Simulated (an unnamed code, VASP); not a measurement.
**Al: VASP beside the unnamed code**

File INCAR:

```
SYSTEM = Al
  ALGO = Normal
  EDIFF = 1E-7
  EDIFFG = -0.04
  ENCUT = 500
  GGA = PE
  GGA_COMPAT = .False.
  IBRION = 2
  ISIF = 3
  ISMEAR = 0
  LASPH = .True.
  LCHARG = .False.
  LREAL = .False.
  LWAVE = .False.
  NELM = 120
  NELMIN = 4
  NSW = 90
  PREC = Accurate
  SIGMA = 0.1
```

File KPOINTS:

```
k-points
0
Gamma
  6 6 4
  0 0 0
```

POSCAR

```
Al
1.0
    3.7157348468      0.0000000000      0.0000000000
   -1.8578674235      3.2179207711      0.0000000000
    0.0000000000      0.0000000000      4.2156255675
Al
3
Direct
    0.2254000000      0.0000000000      0.3333333333
    0.0000000000      0.2254000000      0.6666666667
    0.7746000000      0.7746000000      0.0000000000
```

Input for the unnamed code:

```yaml
crystal:
  lattice:
    - [3.7157348468, 0.0, 0.0]
    - [-1.8578674235, 3.2179207711, 0.0]
    - [0.0, 0.0, 4.2156255675]
  atoms:
    - { symbol: Al, position: [0.2254, 0.0, 0.3333333333] }
    - { symbol: Al, position: [0.0, 0.2254, 0.6666666667] }
    - { symbol: Al, position: [0.7746, 0.7746, 0.0] }
basis:
  ecutwfc: 420
kpoints:
  mp_grid: { grid: [6, 6, 4] }
hamiltonian:
  xc: pbe
scf:
  occupations: { method: gaussian, width: 0.1 }
  lower_state_search: "off"
output:
  forces: true
  stress: true
  eigenvalues: true
relax:
  adjacent_minimum: "off"
  f_tol: 0.04
  max_steps: 70
  cell: { stress_tol: 0.4 }
```

Alike in both runs: task relaxation of cell and atoms; functional PBE; k mesh 6 × 6 × 4; occupations gaussian, width 0.1 eV; no spin polarisation.

```csv
,VASP,unnamed code
version,VASP 6.6.1,unnamed code
potentials or method,"VASP PAW PBE potentials, release 64 (Al), cutoff 500 eV","scalar-relativistic, plane waves, PAW"
valence electrons in the cell,9,9
```

|  | VASP | unnamed code | unnamed code less VASP |
| --- | --- | --- | --- |
| gap on the k mesh at the Fermi level, each at its own relaxed structure (eV) | none | none | - |
| relaxed volume (Å³/atom) | 20.12 | 17.63 | -2.493 |
| relaxed cell length with the largest relative difference (Å) | 3.898 | 3.203 | -0.6946 |

A gap of «none» marks a metal or a gap that the smearing closes. One of these differences is far larger than is usual between the two programs; its cause wasn't traced.

The k mesh is coarse, so the values compare programs but aren't converged. Noted on VASP's run: the volume moved by over 15 %.
